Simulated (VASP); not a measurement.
AcS2:

```
Ac S
1.0
     0.00000    3.52605    3.52605
     3.52605    0.00000    3.52605
     3.52605    3.52605    0.00000
Ac S
1 2
Direct
  0.00000 0.00000 0.00000
  0.25000 0.25000 0.25000
  0.75000 0.75000 0.75000
```

Base run:

* Program: VASP 6.6.1
* Functional: PBE
* Potentials or basis: VASP PAW PBE potentials, release 64 (Ac, S)
* Cutoff: 500 eV
* k mesh: 8 × 8 × 8
* Occupations: gaussian, width 0.05 eV
* Spin: no spin polarisation

Its results: band gap on the k mesh zero (an odd number of electrons rules out a gap without spin polarisation); pressure -0.1 GPa.

Task: The run is repeated on the same cell with these changes: functional from PBE to PBEsol. What comes out?

Result: Band gap on the k mesh zero (an odd number of electrons rules out a gap without spin polarisation); pressure -2.6 GPa.

PBEsol binds more tightly than PBE, so the same cell stands under less pressure.

Caveats: spin-orbit coupling is left out, which moves the levels of the heavy elements; an odd number of electrons without spin polarisation forces a metal; a magnetic or distorted state may lie lower; the PAW data sets were made with another functional, which shifts forces and pressure a little (at least some runs).

Wall-clock times with 3 atoms in the input: PBEsol single point, 83 s; PBE single point, 87 s. They ran on one MPI rank of Intel Xeon 8259CL. Launch command: `mpirun -np 1 vasp_std > vasp.out`. This isn't a like-for-like benchmark. The hosts were shared with other jobs, which can slow a run.
